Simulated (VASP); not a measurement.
Crystal: Al3Au.

```
Au Al
1.0
    -2.02533    2.02533    4.05660
     2.02533   -2.02533    4.05660
     2.02533    2.02533   -4.05660
Au Al
1 3
Direct
  0.00000 0.00000 0.00000
  0.50000 0.50000 0.00000
  0.25000 0.75000 0.50000
  0.75000 0.25000 0.50000
```

- Program: VASP 6.6.1
- Task: relaxation of cell and atoms
- Functional: PBEsol
- Potentials or basis: VASP PAW PBE potentials, release 64 (Au, Al)
- Cutoff: 600 eV
- k mesh: 9 × 9 × 9
- Occupations: fermi-dirac, width 0.05 eV
- Spin: no spin polarisation

At the start: pressure -2.7 GPa; volume 16.64 Å³/atom.

Task: How do energy, volume and symmetry change on relaxing?

Result: Over 6 steps the energy falls by 3.9 meV/atom and the volume is 16.18 Å³/atom (-2.8 %); space group I4/mmm (No. 139, to 0.1 Å) before and after.

Step by step:
| step | energy change (eV) | largest force (eV/Å) | pressure (GPa) | volume (Å³) |
| --- | --- | --- | --- | --- |
| 1 | 0.0000 | 0.0000 | -2.66 | 66.56 |
| 2 | -0.0121 | 0.0000 | 1.38 | 63.93 |
| 3 | -0.0156 | 0.0000 | 0.01 | 64.75 |
| 4 | -0.0155 | 0.0000 | 0.07 | 64.71 |
| 5 | -0.0156 | 0.0000 | 0.07 | 64.72 |
| 6 | -0.0156 | 0.0000 | 0.07 | 64.72 |

Final structure:
```
Au Al
1.0
    -2.00889    2.00889    4.00909
     2.00889   -2.00889    4.00909
     2.00889    2.00889   -4.00909
Au Al
1 3
Direct
  0.00000 0.00000 0.00000
  0.50000 0.50000 0.00000
  0.25000 0.75000 0.50000
  0.75000 0.25000 0.50000
```

Caveat: the PAW data sets were made with another functional, which shifts forces and pressure a little.

The PBEsol cell relaxation behind this (4 atoms in its input) took 2.9 min on one MPI rank of Intel Xeon 6975P-C (Granite Rapids). Command: `mpirun -np 1 vasp_std > vasp.out`. The host was shared with other jobs, which can slow a run.
